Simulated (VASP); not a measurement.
# TiO2 (P4_2/mnm) in VASP: vibrations by perturbation theory with LDA

Aim: the vibrations by perturbation theory of TiO2 with LDA.

All numbers are computed with VASP 6.6.1; they aren't measurements. Logs are shortened: lines on timing, memory, paths and dates and some standing lists are left out, and cuts for length are marked.

**1. The cell of the first run**

Symmetry: P4_2/mnm, No. 136, tetragonal system. Conventional cell: a = 4.549 Å, b = 4.549 Å, c = 2.917 Å, α = 90.00°, β = 90.00°, γ = 90.00°. Ti (site symmetry mmm) has 6 O at 1.93 to 1.96 Å within 2.6 Å. O (site symmetry m2m) has 3 Ti at 1.93 to 1.96 Å and 1 O at 2.52 Å within 2.6 Å.

**2. Vibrations by perturbation theory, LDA**

Input file INCAR:

```
  PREC = Accurate
  ENCUT = 520
  EDIFF = 1E-8
  ISMEAR = 0
  SIGMA = 0.01
  LREAL = F
  LASPH = T
  NELM = 100
  ALGO = Normal
  ISIF = 2
  LWAVE = F
  LCHARG = T
  GGA = CA
  NBANDS = 33
  IBRION = 8
  NSW = 1
  LEPSILON = T
```

Input file KPOINTS:

```
regular mesh
0
Gamma
  6 6 10
```

Input file POSCAR:

```
TiO2
1.0
    4.5489695300      0.0000000000      0.0000000000
    0.0000000000      4.5489695300      0.0000000000
    0.0000000000      0.0000000000      2.9174427827
Ti O
2 4
Direct
    0.0000000000      0.0000000000      0.0000000000
    0.5000000000      0.5000000000      0.5000000000
    0.3039441629      0.3039441629      0.0000000000
    0.1960558371      0.8039441629      0.5000000000
    0.6960558371      0.6960558371      0.0000000000
    0.8039441629      0.1960558371      0.5000000000
```

Potentials or basis: VASP PAW LDA potentials, release 64 (Ti_sv, O).

Started as:

```bash
cat potpaw_LDA.64/Ti_sv/POTCAR potpaw_LDA.64/O/POTCAR > POTCAR
mpirun -np 1 vasp_std > vasp.out
```

OUTCAR:

```text
PREC = Accurate
   ENCUT = 520
   EDIFF = 1E-8
   ISMEAR = 0
   LREAL = F
   LASPH = T
   NELM = 100
   ISIF = 2
   GGA = CA
   IBRION = 8
   NSW = 1
   LEPSILON = T

 ion  position               nearest neighbor table
   1  0.000  0.000  0.000-   4 1.93   6 1.93   4 1.93   6 1.93   5 1.96   3 1.96
   2  0.500  0.500  0.500-   3 1.93   5 1.93   3 1.93   5 1.93   4 1.96   6 1.96
   3  0.304  0.304  0.000-   2 1.93   2 1.93   1 1.96
   4  0.196  0.804  0.500-   1 1.93   1 1.93   2 1.96
   5  0.696  0.696  0.000-   2 1.93   2 1.93   1 1.96
   6  0.804  0.196  0.500-   1 1.93   1 1.93   2 1.96

  LATTYP: Found a simple tetragonal cell.
 ALAT       =     4.5489695300
 C/A-ratio  =     0.6413414650

  Lattice vectors:

 A1 = (   4.5489695300,   0.0000000000,   0.0000000000)
 A2 = (   0.0000000000,   4.5489695300,   0.0000000000)
 A3 = (   0.0000000000,   0.0000000000,   2.9174427827)

Analysis of symmetry for initial positions (statically):
=====================================================================
 Subroutine PRICEL returns:
 Original cell was already a primitive cell.

 Routine SETGRP: Setting up the symmetry group for a
 simple tetragonal supercell.

 Subroutine GETGRP returns: Found 16 space group operations
 (whereof  8 operations were pure point group operations)
 out of a pool of 16 trial point group operations.

The static configuration has the point symmetry D_2h.
 The point group associated with its full space group is D_4h.

Analysis of symmetry for dynamics (positions and initial velocities):
=====================================================================
 Subroutine PRICEL returns:
 Original cell was already a primitive cell.

 Routine SETGRP: Setting up the symmetry group for a
 simple tetragonal supercell.

 Subroutine GETGRP returns: Found 16 space group operations
 (whereof  8 operations were pure point group operations)
 out of a pool of 16 trial point group operations.

The dynamic configuration has the point symmetry D_2h.
 The point group associated with its full space group is D_4h.

 Subroutine INISYM returns: Found 16 space group operations
 (whereof  8 operations are pure point group operations),
 and found     1 'primitive' translations

----------------------------------------------------------------------------------------

                                     Primitive cell

  volume of cell :      60.3710

  direct lattice vectors                    reciprocal lattice vectors
     4.548969530  0.000000000  0.000000000     0.219830006  0.000000000  0.000000000
     0.000000000  4.548969530  0.000000000     0.000000000  0.219830006  0.000000000
     0.000000000  0.000000000  2.917442783     0.000000000  0.000000000  0.342765934

  length of vectors
     4.548969530  4.548969530  2.917442783     0.219830006  0.219830006  0.342765934

  position of ions in fractional coordinates (direct lattice)
     0.000000000  0.000000000  0.000000000
     0.500000000  0.500000000  0.500000000
     0.303944163  0.303944163  0.000000000
     0.196055837  0.803944163  0.500000000
     0.696055837  0.696055837  0.000000000
     0.803944163  0.196055837  0.500000000

[... 1075 lines left out ...]

 Free energy of the ion-electron system (eV)
  ---------------------------------------------------
  ---------------------------------------------------
  free energy    TOTEN  =        -0.35730188 eV

  energy without entropy =       -0.35730188

------------------------ aborting loop because EDIFF is reached ----------------------------------------

 INTERNAL STRAIN TENSOR  FOR ION    3  DIRECTION 3   (eV/Angst):
 -----------------------------------------------------------------------------
    -0.00515  0.00716  5.77317
     0.00716 -0.00515  5.77317
     6.86173  6.86173  0.01131

 MACROSCOPIC STATIC DIELECTRIC TENSOR (including local field effects in DFT)
 ------------------------------------------------------
           7.534278    -0.000000     0.000000
           0.000000     7.534278     0.000000
           0.000000     0.000000     8.910903
 ------------------------------------------------------

 PIEZOELECTRIC TENSOR (including local field effects)  for field in x, y, z        (e  Angst)
          XX          YY          ZZ          XY          YZ          ZX
  --------------------------------------------------------------------------------
  x     0.00000     0.00000     0.00000     0.00000     0.00000     0.00000
  y     0.00000     0.00000     0.00000     0.00000     0.00000     0.00000
  z     0.00000     0.00000     0.00000     0.00000     0.00000     0.00000

 PIEZOELECTRIC TENSOR (including local field effects)  for field in x, y, z        (C/m^2)
          XX          YY          ZZ          XY          YZ          ZX
  --------------------------------------------------------------------------------
  x     0.00000     0.00000     0.00000     0.00000     0.00000     0.00000
  y     0.00000     0.00000     0.00000     0.00000     0.00000     0.00000
  z     0.00000     0.00000     0.00000     0.00000     0.00000     0.00000

 BORN EFFECTIVE CHARGES (including local field effects) (in |e|, cummulative output)
 ---------------------------------------------------------------------------------
 ion    1
    1     6.33298     1.01779     0.00000
    2     1.01779     6.33298     0.00000
    3     0.00000     0.00000     7.66925
 ion    2
    1     6.33298    -1.01779     0.00000
    2    -1.01779     6.33298     0.00000
    3     0.00000     0.00000     7.66925
 ion    3
    1    -3.16649    -1.80282     0.00000
    2    -1.80282    -3.16649     0.00000
    3     0.00000     0.00000    -3.83462
 ion    4
    1    -3.16649     1.80282     0.00000
    2     1.80282    -3.16649     0.00000
    3     0.00000     0.00000    -3.83462
 ion    5
    1    -3.16649    -1.80282     0.00000
    2    -1.80282    -3.16649     0.00000
    3     0.00000     0.00000    -3.83462
 ion    6
    1    -3.16649     1.80282     0.00000
    2     1.80282    -3.16649     0.00000
    3     0.00000     0.00000    -3.83462

 INTERNAL STRAIN TENSOR FOR ION    6 for displacements in x,y,z  (eV/Angst):
          X           Y           Z          XY          YZ          ZX
  --------------------------------------------------------------------------------
  x     4.13946     1.65332     4.93488     1.42093     0.00000     0.00000
  y    -1.65332    -4.13946    -4.93488    -1.39445     0.00000     0.00000
  z     0.00000     0.00000     0.00000     0.00000    -6.86173     5.77317

 SECOND DERIVATIVES (NOT SYMMETRIZED)
 ------------------------------------
               1X          1Y          1Z          2X          2Y          2Z          3X          3Y          3Z          4X          4Y          4Z          5X          5Y          5Z          6X          6Y          6Z
  1X   -17.658085    4.689541    0.000000   15.011097    0.004971    0.000000   -0.779286   -0.418987    0.000000    2.102780   -1.928269    0.000000   -0.779286   -0.418987    0.000000    2.102780   -1.928269    0.000000
  1Y     4.689541  -17.658085    0.000000    0.004971   15.011097    0.000000   -0.418987   -0.779286    0.000000   -1.928269    2.102780    0.000000   -0.418987   -0.779286    0.000000   -1.928269    2.102780    0.000000
  1Z     0.000000    0.000000   -2.187546    0.000000    0.000000    0.479256    0.000000    0.000000   -0.249433    0.000000    0.000000    1.103578    0.000000    0.000000   -0.249433    0.000000    0.000000    1.103578
  2X    15.011097   -0.004971    0.000000  -17.658085   -4.689541    0.000000    2.102780    1.928269    0.000000   -0.779286    0.418987    0.000000    2.102780    1.928269    0.000000   -0.779286    0.418987    0.000000
  2Y    -0.004971   15.011097    0.000000   -4.689541  -17.658085    0.000000    1.928269    2.102780    0.000000    0.418987   -0.779286    0.000000    1.928269    2.102780    0.000000    0.418987   -0.779286    0.000000
  2Z     0.000000    0.000000    0.479256    0.000000    0.000000   -2.187546    0.000000    0.000000    1.103578    0.000000    0.000000   -0.249433    0.000000    0.000000    1.103578    0.000000    0.000000   -0.249433
  3X    -0.784610   -0.397079    0.000000    2.095797    1.931349    0.000000  -12.370597   -7.108131    0.000000   -0.781509    0.992503    0.000000    5.995854    5.583605    0.000000    5.845064   -1.002247    0.000000
  3Y    -0.397079   -0.784610    0.000000    1.931349    2.095797    0.000000   -7.108131  -12.370597    0.000000   -1.002247    5.845064    0.000000    5.583605    5.995854    0.000000    0.992503   -0.781509    0.000000
  3Z     0.000000    0.000000   -0.260917    0.000000    0.000000    1.108434    0.000000    0.000000   -8.985022    0.000000    0.000000    2.099346    0.000000    0.000000    3.938811    0.000000    0.000000    2.099346
  4X     2.095797   -1.931349    0.000000   -0.784610    0.397079    0.000000   -0.781509   -0.992503    0.000000  -12.370597    7.108131    0.000000    5.845064    1.002247    0.000000    5.995854   -5.583605    0.000000
  4Y    -1.931349    2.095797    0.000000    0.397079   -0.784610    0.000000    1.002247    5.845064    0.000000    7.108131  -12.370597    0.000000   -0.992503   -0.781509    0.000000   -5.583605    5.995854    0.000000
  4Z     0.000000    0.000000    1.108434    0.000000    0.000000   -0.260917    0.000000    0.000000    2.099346    0.000000    0.000000   -8.985022    0.000000    0.000000    2.099346    0.000000    0.000000    3.938811
  5X    -0.784610   -0.397079    0.000000    2.095797    1.931349    0.000000    5.995854    5.583605    0.000000    5.845064   -1.002247    0.000000  -12.370597   -7.108131    0.000000   -0.781509    0.992503    0.000000
  5Y    -0.397079   -0.784610    0.000000    1.931349    2.095797    0.000000    5.583605    5.995854    0.000000    0.992503   -0.781509    0.000000   -7.108131  -12.370597    0.000000   -1.002247    5.845064    0.000000
  5Z     0.000000    0.000000   -0.260917    0.000000    0.000000    1.108434    0.000000    0.000000    3.938811    0.000000    0.000000    2.099346    0.000000    0.000000   -8.985022    0.000000    0.000000    2.099346
  6X     2.095797   -1.931349    0.000000   -0.784610    0.397079    0.000000    5.845064    1.002247    0.000000    5.995854   -5.583605    0.000000   -0.781509   -0.992503    0.000000  -12.370597    7.108131    0.000000
  6Y    -1.931349    2.095797    0.000000    0.397079   -0.784610    0.000000   -0.992503   -0.781509    0.000000   -5.583605    5.995854    0.000000    1.002247    5.845064    0.000000    7.108131  -12.370597    0.000000
  6Z     0.000000    0.000000    1.108434    0.000000    0.000000   -0.260917    0.000000    0.000000    2.099346    0.000000    0.000000    3.938811    0.000000    0.000000    2.099346    0.000000    0.000000   -8.985022

 Eigenvectors and eigenvalues of the dynamical matrix
 ----------------------------------------------------

   1 f  =   24.619198 THz   154.686981 2PiTHz  821.208040 cm-1   101.816775 meV
             X         Y         Z           dx          dy          dz
      0.000000  0.000000  0.000000    -0.000000    0.000000   -0.000000
      2.274485  2.274485  1.458721    -0.000000   -0.000000   -0.000000
      1.382633  1.382633  0.000000     0.353553    0.353553    0.000000
      0.891852  3.657118  1.458721     0.353553   -0.353553   -0.000000
      3.166337  3.166337  0.000000    -0.353553   -0.353553    0.000000
      3.657118  0.891852  1.458721    -0.353553    0.353553   -0.000000
[... 145 lines left out ...]
  18 f/i=    0.015655 THz     0.098364 2PiTHz    0.522196 cm-1     0.064744 meV
             X         Y         Z           dx          dy          dz
      0.000000  0.000000  0.000000     0.228939    0.495583   -0.000000
      2.274485  2.274485  1.458721     0.229252    0.495728   -0.000000
      1.382633  1.382633  0.000000     0.132994    0.288232   -0.000000
      0.891852  3.657118  1.458721     0.133577    0.288502   -0.000000
      3.166337  3.166337  0.000000     0.132994    0.288232   -0.000000
      3.657118  0.891852  1.458721     0.133577    0.288502   -0.000000

--------------------------------------------------------------------------------------------------------

 MACROSCOPIC STATIC DIELECTRIC TENSOR IONIC CONTRIBUTION
 ------------------------------------------------------
         131.967107     0.000000    -0.000000
           0.000000   131.967107     0.000000
          -0.000000     0.000000   206.934619
 ------------------------------------------------------

 ELASTIC MODULI CONTR FROM IONIC RELAXATION (kBar)
 Direction    XX          YY          ZZ          XY          YZ          ZX
 --------------------------------------------------------------------------------
 XX        -393.9579    235.1931   -135.2521      0.0000      0.0000      0.0000
 YY         235.1931   -393.9579   -135.2521     -0.0000     -0.0000     -0.0000
 ZZ        -135.2521   -135.2521   -230.4433      0.0000     -0.0000      0.0000
 XY           0.0000     -0.0000     -0.0000    -10.6064     -0.0000     -0.0000
 YZ           0.0000     -0.0000     -0.0000     -0.0000   -386.7390      0.0000
 ZX           0.0000     -0.0000      0.0000     -0.0000      0.0000   -273.7657
 --------------------------------------------------------------------------------

 PIEZOELECTRIC TENSOR IONIC CONTR  for field in x, y, z        (C/m^2)
          XX          YY          ZZ          XY          YZ          ZX
  --------------------------------------------------------------------------------
  x     0.00000    -0.00000    -0.00000    -0.00000    -0.00000    -0.00000
  y    -0.00000     0.00000    -0.00000     0.00000     0.00000     0.00000
  z     0.00000    -0.00000    -0.00000     0.00000    -0.00000    -0.00000
```

Run time: 26 min. Hardware: 1 thread of Intel Xeon 6975P-C (Granite Rapids), shared host; peak memory 0.65 GiB.

Results:

```yaml
Electronic_dielectric_tensor_diagonal: 7.53, 7.53, 8.91
Born_charges_mean_of_the_diagonal: Ti +6.78; O -3.39 e
Highest_phonon_frequency_at_Γ_LO-TO_splitting_left_out: 821 cm⁻¹
```

Phonon frequencies in cm⁻¹ (negative: imaginary):
```csv
q point,frequencies
"(0.000, 0.000, 0.000)",-1 -1 0 113 133 152 152 155 388 388 399 419 469 469 494 494 618 821
```

Electronic dielectric tensor:
```
7.53 0.00 0.00
0.00 7.53 0.00
0.00 0.00 8.91
```

Born effective charge tensors (e):
atom 1, Ti
```
6.33 1.02 0.00
1.02 6.33 0.00
0.00 0.00 7.67
```
atom 2, Ti
```
 6.33 -1.02  0.00
-1.02  6.33  0.00
 0.00  0.00  7.67
```
atom 3, O
```
-3.17 -1.80  0.00
-1.80 -3.17  0.00
 0.00  0.00 -3.83
```
atom 4, O
```
-3.17  1.80  0.00
 1.80 -3.17  0.00
 0.00  0.00 -3.83
```
atom 5, O
```
-3.17 -1.80  0.00
-1.80 -3.17  0.00
 0.00  0.00 -3.83
```
atom 6, O
```
-3.17  1.80  0.00
 1.80 -3.17  0.00
 0.00  0.00 -3.83
```

Caveat: the cell stands under pressure or tension, which shifts response properties.
